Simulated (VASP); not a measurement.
Wanted: the native input for a VASP 6.6.1 run.

* Task: single point
* Functional: PBEsol
* Potentials or basis: VASP PAW PBE potentials, release 64 (Pb_d)
* Cutoff: 500 eV
* k mesh: 4 × 4 × 4
* Occupations: gaussian, width 0.05 eV
* Spin: no spin polarisation
* Dipole correction: no
* Further INCAR settings: ALGO = Normal; EDIFF = 1e-06; NBANDS = 36

The structure of Pb lies in POSCAR:

```
Pb
1.0
    4.9064893708      0.0000000000      0.0000000000
    0.0000000000      4.9064893708      0.0000000000
    0.0000000000      0.0000000000      4.9064893708
Pb
4
Direct
    0.0000000000      0.0000000000      0.0000000000
    0.0000000000      0.5000000000      0.5000000000
    0.5000000000      0.0000000000      0.5000000000
    0.5000000000      0.5000000000      0.0000000000
```

The input as run:

INCAR

```
SYSTEM = Pb
PREC     = Accurate       ! precision mode
ENCUT    = 500            ! plane-wave cutoff, eV
EDIFF    = 1E-6           ! SCF threshold, eV
ISMEAR   = 0              ! smearing method
SIGMA    = 0.05           ! smearing width, eV
LREAL    = .FALSE.        ! projectors in reciprocal space
LASPH    = .TRUE.         ! aspherical terms in the spheres
NELM     = 120            ! most SCF steps
ALGO     = Normal         ! electronic algorithm
ISIF     = 2              ! what is computed and relaxed
LWAVE    = .FALSE.        ! write WAVECAR
LCHARG   = .FALSE.        ! write CHGCAR
GGA      = PS             ! functional
NBANDS   = 36             ! bands
GGA_COMPAT= .FALSE.
```

KPOINTS

```
Automatic mesh
0
G
  4 4 4
  0 0 0
```

Potentials or basis: VASP PAW PBE potentials, release 64 (Pb_d).

The run is started by

```bash
$ cat potpaw_PBE.64/Pb_d/POTCAR > POTCAR
$ mpirun -np 1 vasp_std > vasp.out
```

Results of the run:

- Pressure: -0.1 GPa
- Band gap on the k mesh: zero (bands 28 and 29 overlap by 1.83 eV)

Caveat: the PAW data sets were made with another functional, which shifts forces and pressure a little; spin-orbit coupling is left out, which moves the levels of the heavy elements.

Wall time 39 s on 1 thread of AMD EPYC (Zen 3) (shared host), peak memory 0.17 GiB.
